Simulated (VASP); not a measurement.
## Si48H20CO: single point with PBE+D4

Si48H20CO, a slab with vacuum:

```
Si H O C
1.0
     7.68059    7.68059    0.00000
    -7.68059    7.68059    0.00000
     0.00000    0.00000   23.42765
Si H O C
48 20 1 1
Direct
  0.69936 0.29908 0.40704
  0.82061 0.68052 0.41010
  0.06146 0.94360 0.40937
  0.30601 0.19281 0.43071
  0.96772 0.53690 0.44063
  0.21353 0.78536 0.42506
  0.46262 0.03373 0.44407
  0.55153 0.44616 0.41833
  0.88086 0.39043 0.37687
  0.87798 0.87309 0.37447
  0.13600 0.12675 0.37546
  0.37626 0.36406 0.37713
  0.11478 0.62443 0.37705
  0.37526 0.88893 0.37894
  0.60658 0.11814 0.37834
  0.62767 0.62076 0.37526
  0.00135 0.25254 0.32260
  0.00565 0.74842 0.31272
  0.25117 0.99660 0.31415
  0.49931 0.24907 0.31475
  0.24904 0.49807 0.32395
  0.49823 0.75462 0.32360
  0.74490 0.00174 0.32226
  0.75158 0.49850 0.31313
  0.87369 0.12648 0.26445
  0.87693 0.62519 0.25727
  0.12544 0.87687 0.25681
  0.37493 0.12356 0.25778
  0.12662 0.37478 0.26282
  0.37457 0.62549 0.26509
  0.62505 0.87371 0.26281
  0.62237 0.37504 0.25829
  0.75040 0.24949 0.20299
  0.74915 0.75102 0.20229
  0.99691 0.00326 0.20283
  0.24930 0.25064 0.20235
  0.00281 0.49794 0.20211
  0.25192 0.74813 0.20278
  0.50160 0.99767 0.20219
  0.49713 0.50272 0.20310
  0.87500 0.37500 0.14551
  0.87500 0.87500 0.14551
  0.12500 0.12500 0.14551
  0.37500 0.37500 0.14551
  0.12500 0.62500 0.14551
  0.37500 0.87500 0.14551
  0.62500 0.12500 0.14551
  0.62500 0.62500 0.14551
  0.95163 0.29837 0.10671
  0.79837 0.45163 0.10671
  0.95163 0.79837 0.10671
  0.79837 0.95163 0.10671
  0.20163 0.04837 0.10671
  0.04837 0.20163 0.10671
  0.45163 0.29837 0.10671
  0.29837 0.45163 0.10671
  0.20163 0.54837 0.10671
  0.04837 0.70163 0.10671
  0.45163 0.79837 0.10671
  0.29837 0.95163 0.10671
  0.70163 0.04837 0.10671
  0.54837 0.20163 0.10671
  0.70163 0.54837 0.10671
  0.54837 0.70163 0.10671
  0.26342 0.78475 0.57759
  0.34193 0.88576 0.52911
  0.17953 0.90157 0.54005
  0.25739 0.23563 0.48750
  0.23244 0.74635 0.49315
  0.25582 0.83475 0.53705
```

```json
{
 "Program": "VASP 6.6.1",
 "Task": "single point",
 "Functional": "PBE",
 "Dispersion": "D4",
 "Potentials or basis": "VASP PAW PBE potentials, release 64 (Si, H, O, C)",
 "Cutoff": "520 eV",
 "k mesh": "1 × 1 × 1",
 "Occupations": "gaussian, width 0.03 eV",
 "Spin": "no spin polarisation"
}
```

```yaml
Largest_force: 0.318 eV/Å
Dispersion_energy_per_atom: -0.197 eV
```

Forces on the atoms (eV/Å):
```
Si  -0.053  0.002 -0.083
Si   0.061 -0.003 -0.115
Si   0.068  0.000 -0.094
Si   0.000 -0.001 -0.019
Si  -0.031  0.001 -0.036
Si  -0.039 -0.027 -0.082
Si  -0.008  0.001 -0.028
Si   0.031  0.003 -0.063
Si  -0.032 -0.006  0.000
Si   0.028 -0.008 -0.003
Si   0.015 -0.017 -0.010
Si   0.015  0.018 -0.005
Si  -0.031 -0.013 -0.007
Si  -0.012  0.000 -0.008
Si  -0.013  0.017 -0.005
Si   0.029  0.012  0.007
Si  -0.001 -0.004 -0.001
Si  -0.026 -0.003  0.052
Si  -0.021 -0.025  0.032
Si   0.008  0.022  0.029
Si   0.002 -0.002 -0.003
Si   0.005  0.001 -0.004
Si   0.001  0.003  0.002
Si  -0.004 -0.001  0.057
Si  -0.003  0.000  0.006
Si  -0.001  0.000  0.013
Si  -0.001 -0.001  0.012
Si   0.002  0.000  0.004
Si   0.001  0.002  0.003
Si   0.001  0.000  0.002
Si   0.003 -0.001  0.002
Si   0.004  0.001  0.013
Si   0.004  0.000  0.018
Si  -0.002  0.000  0.018
Si  -0.001 -0.001  0.016
Si  -0.002 -0.001  0.016
Si   0.002  0.000  0.016
Si   0.003  0.000  0.015
Si   0.002 -0.001  0.015
Si  -0.002 -0.001  0.015
Si   0.209 -0.016 -0.021
Si  -0.263  0.023 -0.051
Si  -0.270  0.006 -0.056
Si  -0.234  0.021 -0.028
Si   0.272  0.062 -0.113
Si   0.293 -0.051 -0.114
Si   0.218  0.002 -0.030
Si  -0.219 -0.040 -0.012
H   -0.269 -0.023  0.008
H    0.257  0.007  0.068
H   -0.252  0.031  0.081
H    0.264 -0.005  0.000
H   -0.256 -0.037  0.077
H    0.274  0.010 -0.004
H   -0.256  0.034  0.070
H    0.289 -0.024  0.004
H   -0.294  0.029 -0.010
H    0.258  0.006  0.069
H   -0.291 -0.020 -0.018
H    0.259 -0.009  0.071
H   -0.264  0.012 -0.003
H    0.257 -0.003  0.068
H   -0.253 -0.027  0.075
H    0.279  0.022  0.015
H    0.000 -0.007  0.012
H    0.000  0.003 -0.003
H   -0.006 -0.003  0.006
H    0.004  0.001 -0.005
O    0.016 -0.031 -0.057
C   -0.024  0.059  0.104
```

Levels at points of the mesh, in eV from the Fermi level:
```
           k point  band 109  band 110  band 111  band 112  band 113  band 114
(0.00, 0.00, 0.00)     -0.54     -0.26     -0.16      0.32      0.46      0.88
```

Run time: 33 min on 1 thread of Oxide Virtual Turin-like Processor, on a shared host, peak memory 2 GiB.

Caveat: the k points lie up to 0.58 Å⁻¹ apart; there is no dipole correction, which matters where the two faces differ.
